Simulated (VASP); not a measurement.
Set up this calculation in VASP 6.6.1, as the native input.

```yaml
Task: single point
Functional: PBE
Potentials_or_basis: VASP PAW PBE potentials, release 64 (Co)
Cutoff: 520 eV
k_mesh: 5 × 5 × 1
Occupations: gaussian, width 0.05 eV
Spin: no spin polarisation
Dipole_correction: no
Further_INCAR_settings: ALGO = Normal; EDIFF = 1e-06; NBANDS = 20; NELMDL = -8
```

The structure of Co lies in POSCAR:

```
Co
1.0
    2.5000000000      0.0000000000      0.0000000000
   -1.2500000000      2.1650640000      0.0000000000
    0.0000000000      0.0000000000     17.0824830000
Co
3
Direct
    0.9964630000      0.9965560000      0.3812910000
    0.3264520000      0.6662370000      0.4973590000
    0.6699700000      0.3339420000      0.6210810000
```

The input as run:

INCAR

```
SYSTEM = Co
ALGO = Normal
EDIFF = 1E-6
ENCUT = 520
GGA = PE
GGA_COMPAT = .FALSE.
ISIF = 2
ISMEAR = 0
LASPH = .TRUE.
LCHARG = .FALSE.
LREAL = .FALSE.
LWAVE = .FALSE.
NBANDS = 20
NELM = 120
NELMDL = -8
PREC = Accurate
SIGMA = 0.05
```

KPOINTS

```
k-points
0
G
  5 5 1
  0 0 0
```

Potentials or basis: VASP PAW PBE potentials, release 64 (Co).

The run is started by

```sh
$ cat potpaw_PBE.64/Co/POTCAR > POTCAR
$ mpirun -np 1 vasp_std > vasp.out
```

Results of the run:

The largest force is 1.111 eV/Å. The band gap on the k mesh is zero (an odd number of electrons rules out a gap without spin polarisation).

Caveat: the k points lie up to 0.58 Å⁻¹ apart, too coarse for converged energies and pressures of a metal; the run has no spin polarisation.

Run time: 93 s on 1 thread of AMD EPYC 7R43 64-Core Processor (Zen 3), on a shared host, peak memory 0.18 GiB.
